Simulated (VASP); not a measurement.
# SiN (Immm) in VASP: further runs, part 2 of 2

VASP 6.6.1. The steps go on from the part before.

### Step 3. Single point, PBE

The input, INCAR:

```
PREC = Accurate
ENCUT = 600
EDIFF = 1E-6
ISMEAR = 0
SIGMA = 0.1
LREAL = False
LASPH = True
NELM = 120
ALGO = Normal
ISIF = 2
LWAVE = False
LCHARG = False
GGA = PE
NBANDS = 17
GGA_COMPAT = False
```

The input, KPOINTS:

```
Automatic mesh
0
Gamma
  8 8 8
```

The input, POSCAR:

```
SiN
1.0
   -1.5405439466      1.9235602096      3.7138631842
    1.5405439466     -1.9235602096      3.7138631842
    1.5405439466      1.9235602096     -3.7138631842
Si N
2 2
Direct
    0.8395655000      0.8395655000      0.0000000000
    0.1604345000      0.1604345000      0.0000000000
    0.7120091216      0.2120091216      0.5000000000
    0.2879908784      0.7879908784      0.5000000000
```

Potentials or basis: VASP PAW PBE potentials, release 64 (Si, N).

Command:

```console
> cat potpaw_PBE.64/Si/POTCAR potpaw_PBE.64/N/POTCAR > POTCAR
> mpirun -np 1 vasp_std > vasp.out
```

OUTCAR:

```text
PREC = Accurate
   ENCUT = 600
   EDIFF = 1E-6
   ISMEAR = 0
   LREAL = False
   LASPH = True
   NELM = 120
   ISIF = 2
   GGA = PE

 ion  position               nearest neighbor table
   1  0.840  0.840  0.000-   3 1.81   3 1.81   4 1.96   4 1.96   2 2.38   2 2.80   2 2.80   2 2.80
                             2 2.80
   2  0.160  0.160  0.000-   4 1.81   4 1.81   3 1.96   3 1.96   1 2.38   1 2.80   1 2.80   1 2.80
                             1 2.80
   3  0.712  0.212  0.500-   1 1.81   1 1.81   2 1.96   2 1.96
   4  0.288  0.788  0.500-   2 1.81   2 1.81   1 1.96   1 1.96

  LATTYP: Found a body centered orthorhombic cell.
 ALAT       =     3.0810878932
 B/A-ratio  =     1.2486240421
 C/A-ratio  =     2.4107479650

  Lattice vectors:

 A1 = (  -1.5405439466,   1.9235602096,   3.7138631842)
 A2 = (   1.5405439466,  -1.9235602096,   3.7138631842)
 A3 = (   1.5405439466,   1.9235602096,  -3.7138631842)

Analysis of symmetry for initial positions (statically):
=====================================================================
 Subroutine PRICEL returns:
 Original cell was already a primitive cell.

 Routine SETGRP: Setting up the symmetry group for a
 body centered orthorhombic supercell.

 Subroutine GETGRP returns: Found  8 space group operations
 (whereof  8 operations were pure point group operations)
 out of a pool of  8 trial point group operations.

The static configuration has the point symmetry D_2h.

Analysis of symmetry for dynamics (positions and initial velocities):
=====================================================================
 Subroutine PRICEL returns:
 Original cell was already a primitive cell.

 Routine SETGRP: Setting up the symmetry group for a
 body centered orthorhombic supercell.

 Subroutine GETGRP returns: Found  8 space group operations
 (whereof  8 operations were pure point group operations)
 out of a pool of  8 trial point group operations.

The dynamic configuration has the point symmetry D_2h.
[... 123 lines left out ...]
     AMIX_MAG =   1.60;   BMIX_MAG =  1.00
  volume/ion in A,a.u.               =      11.01        74.27
  Fermi-wavevector in a.u.,A,eV,Ry     =   1.215095  2.296198 20.088418  1.476457
  Thomas-Fermi vector in A             =   2.350494
   LORBIT       =      0    0 simple, 1 ext, 2 COOP (PROOUT), +10 PAW based schemes
   GGA     = PE    functional components
   LHFCALC =     F    Hartree Fock is set to
   AEXX    =    0.0000 exact exchange contribution
   IVDW    =     0    specifies the selected vdW correction
   LEPSILON=     F    determine dielectric tensor
   LRPA    =     F    only Hartree local field effects (RPA)
 non-spin polarized calculation
 Gauss-broadening in eV      SIGMA  =   0.10
  energy-cutoff  :      600.00
  volume of cell :       44.02
 maximum number of plane-waves:      1496
   NGX = 17   NGY = 17   NGZ = 17

 number of electron      18.0000001 magnetization

 Free energy of the ion-electron system (eV)
  ---------------------------------------------------
  ext. energy  EPLUGINS =         0.00000000
  ---------------------------------------------------
  free energy    TOTEN  =       -29.78835674 eV

  energy without entropy =      -29.78835674  energy(sigma->0) =      -29.78835674

 E-fermi :   8.2833     XC(G=0): -10.8076

 val. band max:        7.8035441472   @ k =  -0.3750   0.3750   0.3750
 cond. band min:       9.5886378629   @ k =  -0.2500  -0.2500   0.2500
 fundamental gap:      1.7850937157
 Fermi energy:         8.2832584954

 k-point     1 :       0.0000    0.0000    0.0000
  band No.  band energies     occupation
      1     -11.1214      2.00000
      2      -5.7104      2.00000
      3      -0.5972      2.00000
      4       1.6098      2.00000
      5       1.7083      2.00000
      6       2.5824      2.00000
[... 457 lines left out ...]
      4      -0.1761      2.00000
      5       1.1996      2.00000
      6       3.7601      2.00000
[... 9 lines left out ...]
     16      17.8377      0.00000
     17      18.8931      0.00000

 [... further k-points ...]

------------------------ aborting loop because EDIFF is reached ----------------------------------------

  FORCE on cell =-STRESS in cart. coord.  units (eV):
  Direction    XX          YY          ZZ          XY          YZ          ZX
  --------------------------------------------------------------------------------------
  -------------------------------------------------------------------------------------
  Total       -0.0523875     -0.0290210     -0.0762698      0.0000000      0.0000000      0.0000000
  in kB       -1.9066569     -1.0562251     -2.7758579      0.0000000      0.0000000      0.0000000
  external PRESSURE =      -1.9129133 kB  Pullay stress =       0.0000000 kB

 VOLUME and BASIS-vectors are now :
 -----------------------------------------------------------------------------
  energy-cutoff  :      600.00
  volume of cell :       44.02
      direct lattice vectors                 reciprocal lattice vectors
    -1.540543947  1.923560210  3.713863184     0.000000000  0.259934676  0.134630700
     1.540543947 -1.923560210  3.713863184     0.324560686  0.000000000  0.134630700
     1.540543947  1.923560210 -3.713863184     0.324560686  0.259934676  0.000000000

 POSITION                                       TOTAL-FORCE (eV/Angst)
 -----------------------------------------------------------------------------------
      0.00000      0.00000      6.23606         0.000000     -0.000000      0.010481
      0.00000      0.00000      1.19166        -0.000000      0.000000     -0.010481
      0.00000      1.92356      1.57475        -0.000000     -0.000000      0.005486
      1.54054      0.00000      2.13912         0.000000      0.000000     -0.005486
 -----------------------------------------------------------------------------------
    total drift:                                0.000000      0.000000     -0.000000

  FREE ENERGIE OF THE ION-ELECTRON SYSTEM (eV)
  ---------------------------------------------------
  free  energy   TOTEN  =       -29.7883567392 eV

  energy  without entropy=      -29.7883567392  energy(sigma->0) =      -29.78835674
```

OSZICAR:

```text
N       E                     dE             d eps       ncg     rms          rms(c)
DAV:   1     0.579322615341E+02    0.57932E+02   -0.92338E+03  3230   0.107E+03
DAV:   2    -0.295452816009E+02   -0.87478E+02   -0.82259E+02  4281   0.219E+02
DAV:   3    -0.335335840473E+02   -0.39883E+01   -0.39658E+01  4434   0.483E+01
DAV:   4    -0.335625702063E+02   -0.28986E-01   -0.28969E-01  4095   0.426E+00
DAV:   5    -0.335628916122E+02   -0.32141E-03   -0.32132E-03  4494   0.438E-01    0.134E+01
DAV:   6    -0.297843257396E+02    0.37786E+01   -0.95673E+00  4317   0.239E+01    0.636E+00
DAV:   7    -0.298155541977E+02   -0.31228E-01   -0.10435E+00  3789   0.692E+00    0.307E+00
DAV:   8    -0.297891624247E+02    0.26392E-01   -0.55467E-02  4229   0.185E+00    0.102E+00
DAV:   9    -0.297872194245E+02    0.19430E-02   -0.15843E-02  4186   0.955E-01    0.195E-01
DAV:  10    -0.297880678708E+02   -0.84845E-03   -0.15538E-03  3675   0.260E-01    0.954E-02
DAV:  11    -0.297883453535E+02   -0.27748E-03   -0.38119E-04  3788   0.139E-01    0.207E-02
DAV:  12    -0.297883504171E+02   -0.50636E-05   -0.21739E-05  4156   0.421E-02    0.739E-03
DAV:  13    -0.297883563529E+02   -0.59358E-05   -0.71966E-06  3766   0.169E-02    0.401E-03
DAV:  14    -0.297883567392E+02   -0.38630E-06   -0.38784E-07  3489   0.453E-03
   1 F= -.29788357E+02 E0= -.29788357E+02  d E =-.223330E-13
```

stdout:

```text
POSCAR found type information on POSCAR SiN
 POSCAR found :  2 types and       4 ions
 scaLAPACK will be used
 LDA part: xc-table for (Slater+PW92), standard interpolation
 POSCAR, INCAR and KPOINTS ok, starting setup
 FFT: planning ... GRIDC
 FFT: planning ... GRID_SOFT
 FFT: planning ... GRID
 WAVECAR not read
 entering main loop
```

Run time: 72 s. Hardware: 1 thread of Intel Xeon (Emerald Rapids), shared host; peak memory 0.23 GiB.

What came out:

* Free energy: -29.7884 eV
* Pressure: -0.2 GPa
* Largest force: 0.010 eV/Å
* Band gap on the k mesh: 1.79 eV (least direct gap 2.49 eV)

Forces on the atoms (eV/Å):
```
Si   0.000  0.000  0.010
Si   0.000  0.000 -0.010
N    0.000  0.000  0.005
N    0.000  0.000 -0.005
```

A k mesh can miss the band edges.
